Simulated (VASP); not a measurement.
# Al2O3 (R-3c) in VASP: a series of runs

Aim: see how the results for Al2O3 move with the level of theory and the settings. Levels: PBE, HSE06, LDA. Tasks: single point.

Everything below comes from runs of VASP 6.6.1. Logs are shortened: lines on timing, memory, paths and dates and some standing lists are left out, and cuts for length are marked.

## (1) The cell of the first run

Symmetry: R-3c, No. 167, trigonal system. The conventional cell has a = 4.774 Å, b = 4.774 Å, c = 13.014 Å, α = 90.00°, β = 90.00°, γ = 120.00°. Within 2.5 Å of Al (site symmetry 3) lie 6 O at 1.86 to 1.97 Å. O (site symmetry 2) has 4 Al at 1.86 to 1.97 Å and 12 O at 2.53 to 2.88 Å within 2.9 Å.

## (2) Single point, PBE

File INCAR:

```
PREC     = Accurate       # precision mode
ENCUT    = 520            # plane-wave cutoff, eV
EDIFF    = 1E-7           # SCF threshold, eV
ISMEAR   = -1             # smearing method
SIGMA    = 0.05           # smearing width, eV
LREAL    = F              # projectors in reciprocal space
LASPH    = T              # aspherical terms in the spheres
NELM     = 80             # most SCF steps
ALGO     = Normal         # electronic algorithm
ISIF     = 2              # what is computed and relaxed
LWAVE    = F              # write WAVECAR
LCHARG   = T              # write CHGCAR
GGA      = PE             # functional
LELF     = T              # ELF
LVHAR    = T            
NBANDS   = 35             # bands
```

File KPOINTS:

```
Automatic mesh
0
Gamma
  6 6 6
```

File POSCAR:

```
Al2O3
1.0
    2.3869660000      1.3781150000      4.3378590000
   -2.3869660000      1.3781150000      4.3378590000
    0.0000000000     -2.7562300000      4.3378590000
Al O
4 6
Direct
    0.3520620000      0.3520620000      0.3520620000
    0.1479380000      0.1479380000      0.1479380000
    0.6479380000      0.6479380000      0.6479380000
    0.8520620000      0.8520620000      0.8520620000
    0.9441460000      0.2500000000      0.5558540000
    0.7500000000      0.4441460000      0.0558540000
    0.4441460000      0.0558540000      0.7500000000
    0.5558540000      0.9441460000      0.2500000000
    0.2500000000      0.5558540000      0.9441460000
    0.0558540000      0.7500000000      0.4441460000
```

Potentials or basis: VASP PAW PBE potentials, release 64 (Al, O).

Launch:

```bash
$ cat potpaw_PBE.64/Al/POTCAR potpaw_PBE.64/O/POTCAR > POTCAR
$ mpirun -np 1 vasp_std > vasp.out
```

OUTCAR:

```text
PREC = Accurate
   ENCUT = 520
   EDIFF = 1E-7
   ISMEAR = -1
   LREAL = F
   LASPH = T
   NELM = 80
   ISIF = 2
   GGA = PE

 ion  position               nearest neighbor table
   1  0.352  0.352  0.352-   6 1.86   7 1.86  10 1.86   9 1.97   5 1.97   8 1.97   2 2.66   3 2.80
                             3 2.80   3 2.80   2 3.23   2 3.23   2 3.23
   2  0.148  0.148  0.148-  10 1.86   7 1.86   6 1.86   9 1.97   5 1.97   8 1.97   1 2.66   4 2.80
                             4 2.80   4 2.80   1 3.23   1 3.23   1 3.23
   3  0.648  0.648  0.648-   9 1.86   8 1.86   5 1.86   6 1.97  10 1.97   7 1.97   4 2.66   1 2.80
                             1 2.80   1 2.80   4 3.23   4 3.23   4 3.23
   4  0.852  0.852  0.852-   5 1.86   8 1.86   9 1.86   6 1.97  10 1.97   7 1.97   3 2.66   2 2.80
                             2 2.80   2 2.80   3 3.23   3 3.23   3 3.23
   5  0.944  0.250  0.556-   4 1.86   3 1.86   1 1.97   2 1.97
   6  0.750  0.444  0.056-   1 1.86   2 1.86   3 1.97   4 1.97
   7  0.444  0.056  0.750-   1 1.86   2 1.86   3 1.97   4 1.97
   8  0.556  0.944  0.250-   3 1.86   4 1.86   1 1.97   2 1.97
   9  0.250  0.556  0.944-   3 1.86   4 1.86   1 1.97   2 1.97
  10  0.056  0.750  0.444-   2 1.86   1 1.86   3 1.97   4 1.97

  LATTYP: Found a trigonal (rhomboedric) cell.
 ALAT       =     5.1394385240
 COS(alpha) =     0.5685891033

  Lattice vectors:

 A1 = (   2.3869660000,   1.3781150000,   4.3378590000)
 A2 = (  -2.3869660000,   1.3781150000,   4.3378590000)
 A3 = (   0.0000000000,  -2.7562300000,   4.3378590000)

Analysis of symmetry for initial positions (statically):
=====================================================================
 Subroutine PRICEL returns:
 Original cell was already a primitive cell.

 Routine SETGRP: Setting up the symmetry group for a
 trigonal (rhombohedral) supercell.

 Subroutine GETGRP returns: Found 12 space group operations
 (whereof  6 operations were pure point group operations)
 out of a pool of 12 trial point group operations.

The static configuration has the point symmetry S_6 .
 The point group associated with its full space group is D_3d.

Analysis of symmetry for dynamics (positions and initial velocities):
=====================================================================
 Subroutine PRICEL returns:
 Original cell was already a primitive cell.

 Routine SETGRP: Setting up the symmetry group for a
 trigonal (rhombohedral) supercell.

 Subroutine GETGRP returns: Found 12 space group operations
 (whereof  6 operations were pure point group operations)
 out of a pool of 12 trial point group operations.

The dynamic configuration has the point symmetry S_6 .
 The point group associated with its full space group is D_3d.

 Subroutine INISYM returns: Found 12 space group operations
 (whereof  6 operations are pure point group operations),
 and found     1 'primitive' translations

----------------------------------------------------------------------------------------

                                     Primitive cell

  volume of cell :      85.6167

  direct lattice vectors                    reciprocal lattice vectors
     2.386966000  1.378115000  4.337859000     0.209470935  0.120938141  0.076842823
    -2.386966000  1.378115000  4.337859000    -0.209470935  0.120938141  0.076842823
     0.000000000 -2.756230000  4.337859000     0.000000000 -0.241876283  0.076842823

  length of vectors
     5.139438524  5.139438524  5.139438152     0.253789137  0.253789137  0.253789195

  position of ions in fractional coordinates (direct lattice)
     0.352062000  0.352062000  0.352062000
     0.147938000  0.147938000  0.147938000
     0.647938000  0.647938000  0.647938000
     0.852062000  0.852062000  0.852062000
     0.944146000  0.250000000  0.555854000
     0.750000000  0.444146000  0.055854000
     0.444146000  0.055854000  0.750000000
     0.555854000  0.944146000  0.250000000
     0.250000000  0.555854000  0.944146000
     0.055854000  0.750000000  0.444146000

  ion indices of the primitive-cell ions
   primitive index   ion index
                 1           1
                 2           2
                 3           3
                 4           4
                 5           5
                 6           6
                 7           7
                 8           8
                 9           9
                10          10

----------------------------------------------------------------------------------------

 KPOINTS: Automatic mesh

Automatic generation of k-mesh.
 Grid dimensions read from file:
 generate k-points for:    6    6    6

 Generating k-lattice:

  Cartesian coordinates                     Fractional coordinates (reciprocal lattice)
     0.034911823  0.020156357  0.012807137     0.166666667 -0.000000000  0.000000000
    -0.034911823  0.020156357  0.012807137    -0.000000000  0.166666667  0.000000000
     0.000000000 -0.040312714  0.012807137     0.000000000  0.000000000  0.166666667

  Length of vectors
     0.042298190  0.042298190  0.042298199

  Shift w.r.t. Gamma in fractional coordinates (k-lattice)
     0.000000000  0.000000000  0.000000000

 Subroutine IBZKPT returns following result:
 ===========================================

 Found     32 irreducible k-points:

 Following reciprocal coordinates:
            Coordinates               Weight
  0.000000  0.000000  0.000000      1.000000
  0.166667  0.000000  0.000000      6.000000
  0.333333  0.000000  0.000000      6.000000
  0.500000  0.000000  0.000000      3.000000
  0.166667  0.166667  0.000000      6.000000
  0.333333  0.166667  0.000000     12.000000
[... 16 lines left out ...]
  0.500000  0.500000  0.166667      6.000000
 -0.333333  0.500000  0.166667     12.000000
 [... further k-points ...]
   k-points           NKPTS =     32   k-points in BZ     NKDIM =     32   number of bands    NBANDS=     35
   number of dos      NEDOS =    301   number of ions     NIONS =     10
   total plane-waves  NPLWV =  64000
   dimension x,y,z NGX =    40 NGY =   40 NGZ =   40
   dimension x,y,z NGXF=    80 NGYF=   80 NGZF=   80
   ions per type =               4   6
   NGX,Y,Z   is equivalent  to a cutoff of  12.94, 12.94, 12.94 a.u.
   NGXF,Y,Z  is equivalent  to a cutoff of  25.88, 25.88, 25.88 a.u.
 SYSTEM =  unknown system
   PREC   = accura    normal or accurate (medium, high low for compatibility)
   ISTART =      0    job   : 0-new  1-cont  2-samecut
   ICHARG =      2    charge: 1-file 2-atom 10-const
   ISPIN  =      1    spin polarized calculation?
   LNONCOLLINEAR =      F non collinear calculations
   LSORBIT =      F    spin-orbit coupling
   LASPH  =      T    aspherical Exc in radial PAW
   ENCUT  =  520.0 eV  38.22 Ry    6.18 a.u.   9.56  9.56  9.56*2*pi/ulx,y,z
   NELM   =     80;   NELMIN=  2; NELMDL= -5     # of ELM steps
   EDIFF  = 0.1E-06   stopping-criterion for ELM
   LREAL  =      F    real-space projection
   EDIFFG = 0.1E-05   stopping-criterion for IOM
   NSW    =      0    number of steps for IOM
   IBRION =     -1    ionic relax: 0-MD 1-quasi-New 2-CG
   NFREE  =      0    steps in history (QN), initial steepest desc. (CG)
   ISIF   =      2    stress and relaxation
   ISYM   =      2    0-nonsym 1-usesym 2-fastsym
   POTIM  = 0.5000    time-step for ionic-motion
   TEBEG  =    0.0;   TEEND  =   0.0 temperature during run
   PSTRESS=    0.0 pullay stress
   NELECT =      48.0000    total number of electrons
   NUPDOWN=      -1.0000    fix difference up-down
   EMIN   =  10.00;   EMAX   =-10.00  energy-range for DOS
   EFERMI =   0.00;   METHOD = LEGACY
   ISMEAR =    -1;   SIGMA  =   0.05  broadening in eV -4-tet -1-fermi 0-gaus
   EFERMI_NEDOS =   21; number of points for ismear=-14 and -15
   IALGO  =     38    algorithm
   IMIX   =      4    mixing-type and parameters
     AMIX     =   0.40;   BMIX     =  1.00
     AMIX_MAG =   1.60;   BMIX_MAG =  1.00
  volume/ion in A,a.u.               =       8.56        57.78
  Fermi-wavevector in a.u.,A,eV,Ry     =   1.349903  2.550946 24.793042  1.822237
  Thomas-Fermi vector in A             =   2.477451
   LORBIT       =      0    0 simple, 1 ext, 2 COOP (PROOUT), +10 PAW based schemes
   GGA     = PE    functional components
   LHFCALC =     F    Hartree Fock is set to
   AEXX    =    0.0000 exact exchange contribution
   IVDW    =     0    specifies the selected vdW correction
   LEPSILON=     F    determine dielectric tensor
   LRPA    =     F    only Hartree local field effects (RPA)
 non-spin polarized calculation
  energy-cutoff  :      520.00
  volume of cell :       85.62
 maximum number of plane-waves:      2328
 NGX is ok and might be reduce to    40

 number of electron      48.0000013 magnetization

 Free energy of the ion-electron system (eV)
  ---------------------------------------------------
  ext. energy  EPLUGINS =         0.00000000
  ---------------------------------------------------
  free energy    TOTEN  =       -74.77666920 eV

  energy without entropy =      -74.77666920  energy(sigma->0) =      -74.77666920

 E-fermi :   7.2121     XC(G=0): -11.6501

 val. band max:        6.0562731155   @ k =   0.0000   0.0000   0.0000
 cond. band min:      12.1878909542   @ k =   0.0000   0.0000   0.0000
 fundamental gap:      6.1316178387
 Fermi energy:         7.2120933069

 k-point     1 :       0.0000    0.0000    0.0000
  band No.  band energies     occupation
      1     -13.1333      2.00000
      2     -10.8221      2.00000
      3     -10.5494      2.00000
      4     -10.5494      2.00000
      5     -10.2306      2.00000
      6     -10.2306      2.00000
[... 27 lines left out ...]
     34      19.5714      0.00000
     35      20.6255      0.00000
[... 843 lines left out ...]
      5     -10.4163      2.00000
      6     -10.2098      2.00000
[... 27 lines left out ...]
     34      19.4273      0.00000
     35      19.5557      0.00000

 [... further k-points ...]

------------------------ aborting loop because EDIFF is reached ----------------------------------------

  FORCE on cell =-STRESS in cart. coord.  units (eV):
  Direction    XX          YY          ZZ          XY          YZ          ZX
  --------------------------------------------------------------------------------------
  -------------------------------------------------------------------------------------
  Total        2.8840025      2.8840006      2.9155129     -0.0000000      0.0000000      0.0000000
  in kB       53.9694317     53.9693955     54.5590964     -0.0000000      0.0000000      0.0000000
  external PRESSURE =      54.1659745 kB  Pullay stress =       0.0000000 kB

 VOLUME and BASIS-vectors are now :
 -----------------------------------------------------------------------------
  energy-cutoff  :      520.00
  volume of cell :       85.62
      direct lattice vectors                 reciprocal lattice vectors
     2.386966000  1.378115000  4.337859000     0.209470935  0.120938141  0.076842823
    -2.386966000  1.378115000  4.337859000    -0.209470935  0.120938141  0.076842823
     0.000000000 -2.756230000  4.337859000     0.000000000 -0.241876283  0.076842823

 POSITION                                       TOTAL-FORCE (eV/Angst)
 -----------------------------------------------------------------------------------
      0.00000      0.00000      4.58159        -0.000000      0.000000      0.025716
      0.00000      0.00000      1.92520        -0.000000      0.000000     -0.025716
      0.00000      0.00000      8.43199        -0.000000      0.000000     -0.025716
      0.00000      0.00000     11.08837        -0.000000      0.000000      0.025716
      1.65690      0.11361      7.59125        -0.029640     -0.051338      0.000000
      0.73006      1.49172      5.42232         0.029640     -0.051338      0.000000
      0.92684     -1.37811      5.42232        -0.059280      0.000000      0.000000
     -0.92684      1.37811      7.59125         0.059280      0.000000      0.000000
     -0.73006     -1.49172      7.59125        -0.029640      0.051338      0.000000
     -1.65690     -0.11361      5.42232         0.029640      0.051338      0.000000
 -----------------------------------------------------------------------------------
    total drift:                               -0.000000      0.000000     -0.000000

  FREE ENERGIE OF THE ION-ELECTRON SYSTEM (eV)
  ---------------------------------------------------
  free  energy   TOTEN  =       -74.7766692045 eV

  energy  without entropy=      -74.7766692045  energy(sigma->0) =      -74.77666920
```

It took 1.8 min on 1 thread of AMD EPYC 7R13 (Zen 3), shared host; peak memory 0.23 GiB.

What came out:

```yaml
Free_energy: -74.7767 eV
Pressure: 5.4 GPa
Largest_force: 0.059 eV/Å
Band_gap_on_the_k_mesh: 6.13 eV
```

Forces on the atoms (eV/Å):
```
Al   0.000  0.000  0.026
Al   0.000  0.000 -0.026
Al   0.000  0.000 -0.026
Al   0.000  0.000  0.026
O   -0.030 -0.051  0.000
O    0.030 -0.051  0.000
O   -0.059  0.000  0.000
O    0.059  0.000  0.000
O   -0.030  0.051  0.000
O    0.030  0.051  0.000
```

Levels at points of the mesh, in eV from the valence-band top:
```
           k point  band 20  band 21  band 22  band 23  band 24  band 25  band 26  band 27  band 28  band 29
(0.00, 0.00, 0.00)    -0.49    -0.49    -0.04    -0.04     0.00     6.13     9.06    10.66    11.49    11.49
(0.50, 0.00, 0.00)    -1.31    -0.89    -0.89    -0.26    -0.26     9.38     9.38     9.58     9.58    11.72
(0.50, 0.50, 0.00)    -1.29    -1.00    -0.90    -0.73    -0.24     9.59     9.64     9.85    10.36    11.11
(0.50, 0.50, 0.50)    -1.98    -0.37    -0.37    -0.37    -0.37     8.59     8.59    11.05    11.05    12.38
```

Caveat: the cell stands under pressure. A k mesh can miss the band edges.

## (3) Single point, HSE06

POSCAR is that of step 2.

File INCAR.step1:

```
SYSTEM = Al2O3
  PREC = Accurate
  ENCUT = 520
  EDIFF = 1E-5
  ISMEAR = -1
  SIGMA = 0.05
  LREAL = .FALSE.
  LASPH = .TRUE.
  NELM = 80
  ALGO = Normal
  ISIF = 2
  LWAVE = .TRUE.
  GGA = PE
  NBANDS = 35
  KPAR = 8
```

File INCAR.step2:

```
SYSTEM = Al2O3
  PREC = Accurate
  ENCUT = 520
  EDIFF = 1E-6
  ISMEAR = -1
  SIGMA = 0.05
  LREAL = .FALSE.
  LASPH = .TRUE.
  NELM = 80
  ALGO = Normal
  ISIF = 2
  LWAVE = .FALSE.
  LCHARG = .TRUE.
  GGA = PE
  LHFCALC = .TRUE.
  HFSCREEN = 0.2079
  PRECFOCK = Fast
  LVHAR = .TRUE.
  ISTART = 1
  NBANDS = 35
  KPAR = 8
```

File KPOINTS:

```
regular mesh
0
G
  6 6 6
  0 0 0
```

Potentials or basis: VASP PAW PBE potentials, release 64 (Al, O).

Launch:

```bash
$ cat potpaw_PBE.64/Al/POTCAR potpaw_PBE.64/O/POTCAR > POTCAR
$ cp INCAR.step1 INCAR
$ mpirun -np 8 vasp_std > vasp.out
$ cp INCAR.step2 INCAR
$ mpirun -np 8 vasp_std > vasp.out
```

Run time: 47 min. Hardware: 8 MPI ranks of Intel Xeon 6975P-C (Granite Rapids), shared host; peak memory 0.44 GiB.

The run converged. Its results:

```yaml
Free_energy: -90.2585 eV
Pressure: -2.8 GPa
Largest_force: 0.022 eV/Å
Band_gap_on_the_k_mesh: 7.97 eV
```

Forces in eV/Å, atoms in the order of the input:
```
Al   0.000  0.000 -0.012
Al   0.000  0.000  0.012
Al   0.000  0.000  0.012
Al   0.000  0.000 -0.012
O   -0.011 -0.019  0.000
O    0.011 -0.019  0.000
O   -0.022  0.000  0.000
O    0.022  0.000  0.000
O   -0.011  0.019  0.000
O    0.011  0.019  0.000
```

Stress tensor (GPa, compression positive):
```
-3.00  0.00  0.00
 0.00 -3.00  0.00
 0.00  0.00 -2.32
```

Levels at points of the mesh, in eV from the valence-band top:
| k point | band 21 | band 22 | band 23 | band 24 | band 25 | band 26 | band 27 | band 28 |
| --- | --- | --- | --- | --- | --- | --- | --- | --- |
| (0.00, 0.00, 0.00) | -0.58 | -0.05 | -0.05 | 0.00 | 7.97 | 10.95 | 12.72 | 13.51 |
| (0.50, 0.00, 0.00) | -1.01 | -1.01 | -0.32 | -0.32 | 11.36 | 11.36 | 11.56 | 11.56 |
| (0.50, 0.50, 0.00) | -1.12 | -0.96 | -0.79 | -0.30 | 11.48 | 11.66 | 11.86 | 12.37 |
| (0.50, 0.50, 0.50) | -0.42 | -0.42 | -0.42 | -0.42 | 10.52 | 10.52 | 13.02 | 13.02 |

Caveat: the PAW data sets were made with another functional, which shifts forces and pressure a little.

## (4) Single point, LDA

File INCAR:

```
SYSTEM = Al2O3
PREC     = Accurate       ! precision mode
ENCUT    = 600            ! plane-wave cutoff, eV
EDIFF    = 1E-6           ! SCF threshold, eV
ISMEAR   = -1             ! smearing method
SIGMA    = 0.05           ! smearing width, eV
LREAL    = .FALSE.        ! projectors in reciprocal space
LASPH    = .TRUE.         ! aspherical terms in the spheres
NELM     = 120            ! most SCF steps
ALGO     = Normal         ! electronic algorithm
ISIF     = 2              ! what is computed and relaxed
LWAVE    = .FALSE.        ! write WAVECAR
LCHARG   = .FALSE.        ! write CHGCAR
NBANDS   = 35             ! bands
GGA_COMPAT= .FALSE.
```

KPOINTS is that of step 3.

POSCAR is that of step 3.

Potentials or basis: VASP PAW LDA potentials, release 64 (Al, O).

Launch:

```bash
$ cat potpaw_LDA.64/Al/POTCAR potpaw_LDA.64/O/POTCAR > POTCAR
$ mpirun -np 1 vasp_std > vasp.out
```

It took 67 s on 1 thread of Intel Xeon (Emerald Rapids), shared host; peak memory 0.25 GiB.

It converged, with:

- Free energy: -83.0885 eV
- Pressure: -6.6 GPa
- Largest force: 0.045 eV/Å
- Band gap on the k mesh: 6.08 eV

Forces in eV/Å, atoms in the order of the input:
```
Al   0.000  0.000 -0.009
Al   0.000  0.000  0.009
Al   0.000  0.000  0.009
Al   0.000  0.000 -0.009
O    0.022  0.039  0.000
O   -0.022  0.039  0.000
O    0.045  0.000  0.000
O   -0.045  0.000  0.000
O    0.022 -0.039  0.000
O   -0.022 -0.039  0.000
```

Stress tensor (GPa, compression positive):
```
-6.67  0.00  0.00
 0.00 -6.67  0.00
 0.00  0.00 -6.42
```

Levels at points of the mesh, in eV from the valence-band top:
```tsv
k point	band 22	band 23	band 24	band 25	band 26	band 27
(0.00, 0.00, 0.00)	-0.04	-0.04	0.00	6.08	8.88	10.43
(0.50, 0.00, 0.00)	-0.90	-0.27	-0.27	9.22	9.22	9.42
(0.50, 0.50, 0.00)	-0.91	-0.73	-0.24	9.33	9.51	9.69
(0.50, 0.50, 0.50)	-0.37	-0.37	-0.37	8.47	8.47	10.77
```

Caveat: the cell stands under tension.

## (5) Overview

```csv
level,potentials or basis,cutoff (eV),grid for exact exchange (PRECFOCK),share of exact exchange,screening parameter,gap on the mesh (eV),pressure (GPa),largest force (eV/Å)
PBE,"VASP PAW PBE potentials, release 64 (Al, O)",520,-,-,-,6.13,5.4,0.06
HSE06,"VASP PAW PBE potentials, release 64 (Al, O)",520,Fast,0.25,0.2079 1/Å,7.97,-2.8,0.02
LDA,"VASP PAW LDA potentials, release 64 (Al, O)",600,-,-,-,6.08,-6.6,0.04
```

Alike in all rows: task single point; no spin polarisation; cell as given; k mesh 6 × 6 × 6; smearing fermi-dirac 0.05 eV.

Caveats: the cell stands under pressure (at least some runs); the PAW data sets were made with another functional, which shifts forces and pressure a little (at least some runs); the cell stands under tension (at least some runs).

Total energies depend on the potentials used, so only differences within one code and one set of settings carry meaning.
